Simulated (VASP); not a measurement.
Here is a VASP 6.6.1 calculation.

Contents of INCAR:

```
SYSTEM = SiC
PREC = Accurate ; ENCUT = 600
EDIFF = 1E-8 ; ISMEAR = 0
SIGMA = 0.01 ; LREAL = .FALSE.
LASPH = .TRUE. ; NELM = 120
ALGO = Normal ; ISIF = 2
LWAVE = .FALSE. ; LCHARG = .TRUE.
GGA = PE ; IBRION = 8
NSW = 1 ; LEPSILON = .TRUE.
GGA_COMPAT = .FALSE.
```

The input KPOINTS:

```
Automatic mesh
0
G
  10 10 10
  0 0 0
```

POSCAR

```
SiC
1.0
    0.0000000000      2.1898629692      2.1898629692
    2.1898629692      0.0000000000      2.1898629692
    2.1898629692      2.1898629692      0.0000000000
Si C
1 1
Direct
    0.7500000000      0.7500000000      0.7500000000
    0.0000000000      0.0000000000      0.0000000000
```

Potentials or basis: VASP PAW PBE potentials, release 64 (Si, C).

The run is started by

```bash
$ cat potpaw_PBE.64/Si/POTCAR potpaw_PBE.64/C/POTCAR > POTCAR
$ mpirun -np 1 vasp_std > vasp.out
```

(1) What does it give for the electronic dielectric tensor (diagonal)?

(2) Predict the Born charges (mean of the diagonal).

(3) What does it give for the highest phonon frequency at Γ, LO-TO splitting left out?

Results:

(1) 7.04.

(2) Si +2.68; C -2.68 e.

(3) 775 cm⁻¹.

Time and hardware: the PBE phonon run behind this needed 5.5 min on one MPI rank of Intel Xeon 8481C. The host was shared with other jobs.
